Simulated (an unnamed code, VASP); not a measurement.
**One calculation of PbSe, two programs**

```
Pb Se
1.0
    -2.19852    2.19852    3.13656
     2.19852   -2.19852    3.13656
     2.19852    2.19852   -3.13656
Pb Se
1 1
Direct
  0.51012 0.51012 0.00000
  0.98448 0.98448 0.00000
```

Change from the starting cell: the structure that the rattled cell fell into.

Alike in both runs: functional PBE; k mesh 6 × 6 × 6; occupations gaussian, width 0.1 eV; no spin polarisation.

The unnamed code relaxed the structure, and its values are those at the end. VASP's run is a single point on that final structure, the one shown.

|  | VASP | unnamed code |
| --- | --- | --- |
| version | VASP 6.6.1 | unnamed code |
| potentials or method | VASP PAW PBE potentials, release 64 (Pb_d, Se) | scalar-relativistic, plane waves, PAW |
| plane-wave cutoff (eV) | 520 | 420 |
| valence electrons in the cell | 20 | 30 |

The unnamed code gave:

```
gap on the k mesh at the Fermi level (eV) : 0.66
least direct gap on the mesh (eV)         : 0.66
pressure (GPa)                            : -0.2
rms of the force components (eV/Å)        : 0.015
```

Estimate VASP's values.

gap on the k mesh at the Fermi level (eV): 0.66; least direct gap on the mesh (eV): 0.66; pressure (GPa): -0.2; rms of the force components (eV/Å): 0.017.

VASP's potentials hold 20 valence electrons a cell and the unnamed code's 30, so a difference there can come from the potentials and not from the codes.

Spin-orbit coupling is off throughout.

Run times:

- unnamed code: 12 s of wall time on 1 thread of an Arm Neoverse V2, started by `dft run input.yaml --threads 1 --pin off --max-ram 2048MiB --backend cpu --events-out ev --progress --plain --runs-dir out`.

Each run was timed once on a host shared with other jobs, which can slow it. The unnamed code's time covers its whole relaxation, of 4 steps. The unnamed code was a development build.
